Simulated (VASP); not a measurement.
# SrCl2 (Fm-3m) in VASP: a series of runs, part 3 of 3

VASP 6.6.1.

## Step 6: Single point, PBE, non-collinear spin, zero start, spin-orbit coupling

File INCAR:

```
SYSTEM = SrCl2
ALGO = Normal
EDIFF = 1E-6
ENCUT = 500
GGA = PE
GGA_COMPAT = .False.
ISIF = 2
ISMEAR = 0
LASPH = .True.
LCHARG = .True.
LORBIT = 11
LORBMOM = .True.
LREAL = .False.
LSORBIT = .True.
LVHAR = .True.
LWAVE = .False.
MAGMOM = 0 0 0 0 0 0 0 0 0
NBANDS = 37
NELM = 200
PREC = Accurate
SIGMA = 0.1
```

File KPOINTS:

```
k-points
0
Gamma
  3 3 3
  0 0 0
```

File POSCAR:

```
SrCl2
1.0
    0.0000000000      3.4855000000      3.4855000000
    3.4855000000      0.0000000000      3.4855000000
    3.4855000000      3.4855000000      0.0000000000
Sr Cl
1 2
Direct
    0.0000000000      0.0000000000      0.0000000000
    0.2500000000      0.2500000000      0.2500000000
    0.7500000000      0.7500000000      0.7500000000
```

Potentials or basis: VASP PAW PBE potentials, release 64 (Sr_sv, Cl).

Started as:

```bash
$ cat potpaw_PBE.64/Sr_sv/POTCAR potpaw_PBE.64/Cl/POTCAR > POTCAR
$ mpirun -np 1 vasp_ncl > vasp.out
```

OUTCAR:

```text
SYSTEM = SrCl2
   EDIFF = 1E-6
   ENCUT = 500
   GGA = PE
   ISIF = 2
   ISMEAR = 0
   LASPH = .True.
   LORBIT = 11
   LREAL = .False.
   LSORBIT = .True.
   NELM = 200
   PREC = Accurate

 ion  position               nearest neighbor table
   1  0.000  0.000  0.000-   3 3.02   3 3.02   3 3.02   2 3.02   3 3.02   2 3.02   2 3.02   2 3.02

   2  0.250  0.250  0.250-   1 3.02   1 3.02   1 3.02   1 3.02
   3  0.750  0.750  0.750-   1 3.02   1 3.02   1 3.02   1 3.02

  LATTYP: Found a face centered cubic cell.
 ALAT       =     6.9710000000

  Lattice vectors:

 A1 = (   0.0000000000,   3.4855000000,   3.4855000000)
 A2 = (   3.4855000000,   0.0000000000,   3.4855000000)
 A3 = (   3.4855000000,   3.4855000000,   0.0000000000)

Analysis of symmetry for initial positions (statically):
[... 454 lines left out ...]
     0.0000000     0.0000000     0.0000000     0.0000000     0.0000000     0.0000000     0.0000000
     0.0000000     0.0000000     0.0000000     0.0000000     0.0000000     0.0000000     0.0000000
     0.0000000     0.0000000     0.0000000     0.0000000     0.0000000     0.0000000     0.0000000
     0.0000000     0.0000000     0.0000000     0.0000000     0.0000000     0.0000000     0.0000000
     0.0000000     0.0000000     0.0000000     0.0000000     0.0000000     0.0000000     0.0000000

 total charge

# of ion       s       p       d       tot
------------------------------------------
    1        1.997   5.795   0.153   7.945
    2        1.592   3.586   0.000   5.179
    3        1.592   3.586   0.000   5.179
--------------------------------------------------
tot          5.181  12.968   0.153  18.303

 magnetization (x)

# of ion       s       p       d       tot
------------------------------------------
    1        0.000   0.000  -0.000  -0.000
    2        0.000  -0.000   0.000  -0.000
    3        0.000   0.000   0.000   0.000
--------------------------------------------------
tot          0.000   0.000  -0.000   0.000

 magnetization (y)

# of ion       s       p       d       tot
------------------------------------------
    1        0.000   0.000  -0.000  -0.000
    2        0.000   0.000   0.000   0.000
    3        0.000   0.000   0.000   0.000
--------------------------------------------------
tot          0.000   0.000  -0.000   0.000

 magnetization (z)

# of ion       s       p       d       tot
------------------------------------------
    1        0.000   0.000  -0.000   0.000
    2        0.000   0.000   0.000   0.000
    3        0.000   0.000   0.000   0.000
--------------------------------------------------
tot          0.000   0.000  -0.000   0.000
```

OSZICAR:

```text
N       E                     dE             d eps       ncg     rms          rms(c)
DAV:   1     0.151376540400E+03    0.15138E+03   -0.10764E+04   296   0.113E+03
DAV:   2    -0.126854597925E+01   -0.15265E+03   -0.14475E+03   404   0.241E+02
DAV:   3    -0.127726118743E+02   -0.11504E+02   -0.11433E+02   419   0.622E+01
DAV:   4    -0.131395500487E+02   -0.36694E+00   -0.36617E+00   459   0.102E+01
DAV:   5    -0.131465517788E+02   -0.70017E-02   -0.70000E-02   406   0.129E+00    0.201E+01
DAV:   6    -0.128503011711E+02    0.29625E+00   -0.54994E-01   363   0.447E+00    0.126E+01
DAV:   7    -0.128420196957E+02    0.82815E-02   -0.16399E-01   392   0.244E+00    0.766E+00
DAV:   8    -0.128653247586E+02   -0.23305E-01   -0.57031E-02   400   0.158E+00    0.843E-01
DAV:   9    -0.128667748871E+02   -0.14501E-02   -0.15147E-02   379   0.680E-01    0.242E-01
DAV:  10    -0.128683039019E+02   -0.15290E-02   -0.10056E-03   376   0.196E-01    0.117E-01
DAV:  11    -0.128689053032E+02   -0.60140E-03   -0.28819E-04   345   0.917E-02    0.561E-02
DAV:  12    -0.128690038888E+02   -0.98586E-04   -0.37742E-05   360   0.319E-02    0.294E-02
DAV:  13    -0.128690499171E+02   -0.46028E-04   -0.37104E-05   329   0.323E-02    0.732E-03
DAV:  14    -0.128690514890E+02   -0.15719E-05   -0.21084E-06   320   0.771E-03    0.304E-03
DAV:  15    -0.128690515263E+02   -0.37282E-07   -0.14853E-07   243   0.287E-03
   1 F= -.12869052E+02 E0= -.12869052E+02  d E =-.229435E-13  mag=     0.0000     0.0000     0.0000
```

stdout:

```text
POSCAR found type information on POSCAR SrCl
 POSCAR found :  2 types and       3 ions
 scaLAPACK will be used
 LDA part: xc-table for (Slater+PW92), standard interpolation
 POSCAR, INCAR and KPOINTS ok, starting setup
 FFT: planning ... GRIDC
 FFT: planning ... GRID_SOFT
 FFT: planning ... GRID
 WAVECAR not read
 entering main loop
```

Run time: 98 s. Hardware: 1 thread of Intel Xeon 8259CL, shared host; peak memory 0.38 GiB.

What came out:

* Free energy: -12.8691 eV
* Pressure: 1.2 GPa
* Net moment: 0.00 μB per cell
* Valence electrons inside the program's atomic spheres: Sr 7.95; Cl 5.18

Moments on the atoms (μB; x, y, z):
```
Sr  0.00 0.00 0.00
Cl  0.00 0.00 0.00
Cl  0.00 0.00 0.00
```

Caveat: the k points lie up to 0.52 Å⁻¹ apart.

## Step 7: Overview

```tsv
spin	cell	k mesh	smearing	gap on the mesh (eV)	pressure (GPa)	moment (μB)
collinear, zero start	a = 4.929 Å, angles 60.0°, 3 atoms	2 × 4 × 1, shifted	gaussian 0.1 eV	6.13	1.1	0.00
off	a = 4.929 Å, angles 60.0°, 3 atoms	2 × 5 × 2	gaussian 0.01 eV	5.34	1.2	-
off	a = 4.856 Å, angles 60.0°, 3 atoms	4 × 4 × 2	gaussian 0.054 eV	5.48	3.1	-
collinear	a = 4.929 Å, angles 60.0°, 3 atoms	4 × 4 × 4	fermi-dirac 0.025852 eV	5.35	1.2	0.00
non-collinear, zero start, SOC	a = 4.929 Å, angles 60.0°, 3 atoms	3 × 3 × 3	gaussian 0.1 eV	-	1.2	0.00
```

Alike in all rows: task single point; level PBE; potentials or basis VASP PAW PBE potentials, release 64 (Sr_sv, Cl); cutoff (eV) 500.

Caveats: some runs use coarse meshes; a shifted mesh leaves out Γ, where band edges can lie (at least some runs).

Absolute energies hang on the potentials; compare differences alone.
